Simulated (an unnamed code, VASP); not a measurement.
# One calculation of WS2, two programs

POSCAR

```
WS2
1.0
    3.1697138084      0.0000000000      0.0000000000
   -1.5848569042      2.7450526808      0.0000000000
    0.0000000000      0.0000000000     16.9263323846
W S
1 2
Direct
    0.3333333333      0.6666666667      0.0000000000
    0.6666666667      0.3333333333      0.9076849995
    0.6666666667      0.3333333333      0.0923150005
```

INCAR.step1

```
SYSTEM = WS2
ALGO = Normal ; EDIFF = 1E-5
ENCUT = 520 ; GGA = PE
ISIF = 2 ; ISMEAR = 0
LASPH = .True. ; LCHARG = .False.
LREAL = .False. ; LWAVE = .True.
NBANDS = 20 ; NELM = 80
PREC = Accurate ; SIGMA = 0.01
```

INCAR.step2

```
SYSTEM = WS2
ALGO = Normal ; EDIFF = 1E-6
ENCUT = 520 ; GGA = PE
HFSCREEN = 0.2079 ; ISIF = 2
ISMEAR = 0 ; ISTART = 1
LASPH = .True. ; LCHARG = .False.
LHFCALC = .True. ; LREAL = .False.
LWAVE = .False. ; NBANDS = 20
NELM = 80 ; PREC = Accurate
PRECFOCK = Normal ; SIGMA = 0.01
```

The input KPOINTS:

```
k-points
0
Gamma
  6 6 1
  0 0 0
```

Input for the unnamed code:

```yaml
crystal:
  lattice:
    - [3.1697138084, 0.0, 0.0]
    - [-1.5848569042, 2.7450526808, 0.0]
    - [0.0, 0.0, 16.9263323846]
  atoms:
    - { symbol: W, position: [0.3333333333, 0.6666666667, 0.0] }
    - { symbol: S, position: [0.6666666667, 0.3333333333, 0.9076849995] }
    - { symbol: S, position: [0.6666666667, 0.3333333333, 0.0923150005] }
kpoints:
  mp_grid: { grid: [6, 6, 1] }
hamiltonian:
  xc: hse06
scf:
  occupations: { method: fixed }
  n_extra_bands: 4
output:
  forces: true
  stress: true
  eigenvalues: true
```

Alike in both runs: task single point; functional HSE06; k mesh 6 × 6 × 1; no spin polarisation.

|  | VASP | unnamed code |
| --- | --- | --- |
| version | VASP 6.6.1 | unnamed code |
| potentials or method | VASP PAW PBE potentials, release 64 (W_sv, S) | plane waves, PAW |
| plane-wave cutoff (eV) | 520 | 420 |
| occupations | gaussian, width 0.01 eV | fixed |
| valence electrons in the cell | 26 | 26 |

The unnamed code gave:

* gap on the k mesh at the Fermi level (eV): 2.34
* rms of the force components (eV/Å): 0.088

Question: Estimate VASP's values.

Answer: gap on the k mesh at the Fermi level (eV): 2.34; rms of the force components (eV/Å): 0.115.

Atom by atom the forces differ by 0.026 eV/Å (rms over components). The unnamed code's warnings: stress exchange threshold loose, stress scf threshold loose.

Neither program's run includes spin-orbit coupling.

How long it took:

- unnamed code: 24 s of wall time on 4 threads of an Arm Neoverse N1, started by `dft run input.yaml --threads 4 --pin off --max-ram 4608MiB --backend cpu --events-out ev --progress --plain --runs-dir out`.

Each run was timed once on a shared host, so it is rough. A time includes anything else that the run computed. The unnamed code was a development build. These times show the scale of the cost.
